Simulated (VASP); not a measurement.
Runs of VASP 6.6.1 on BaTiO3. Symmetry: P4mm, No. 99, tetragonal system. Conventional cell: a = 4.000 Å, b = 4.000 Å, c = 4.018 Å, α = 90.00°, β = 90.00°, γ = 90.00°. Ba (site symmetry 4mm) has 12 O at 2.79 to 2.88 Å and 8 Ti at 3.45 to 3.49 Å within 3.7 Å. Within 2.5 Å of Ti (site symmetry 4mm) lie 6 O at 1.89 to 2.13 Å. O (site symmetry 4mm) has 2 Ti at 1.89 to 2.13 Å within 2.5 Å. Within 2.9 Å of O (site symmetry 2mm) lie 2 Ti at 2.00 Å and 4 Ba at 2.79 to 2.88 Å and 8 O at 2.83 to 2.84 Å. 

```csv
U,gap on the mesh (eV),pressure (GPa),largest force (eV/Å)
Ti d U = 4.5 eV,2.31,7.8,0.48
Ti d U = 6.0 eV,2.51,9.0,0.72
Ti d U = 3.0 eV,2.11,(c),0.25
Ti d U = 1.5 eV,(b),(a),0.10
```

Alike in all rows: task single point; level PBE+U; potentials or basis VASP PAW PBE potentials, release 64 (Ba_sv, Ti_sv, O); no spin polarisation; cell as given; k mesh 4 × 4 × 4; cutoff (eV) 600; smearing gaussian 0.01 eV.

Question: Fill in the values left out.

Answer: (a) 5.3; (b) 1.93; (c) 6.5.

Caveats: the cell stands under pressure; spin-orbit coupling is left out, which moves the levels of the heavy elements.

A k mesh can miss the band edges, and the runs leave out spin-orbit coupling on Ba.

Timing: 4 timed runs behind this (PBE+U single point; inputs of 5 atoms) needed 52 to 66 s of wall time each, on one MPI rank of Intel Xeon (Emerald Rapids). Launch command: `mpirun -np 1 vasp_std > vasp.out`. The hosts were shared with other jobs.
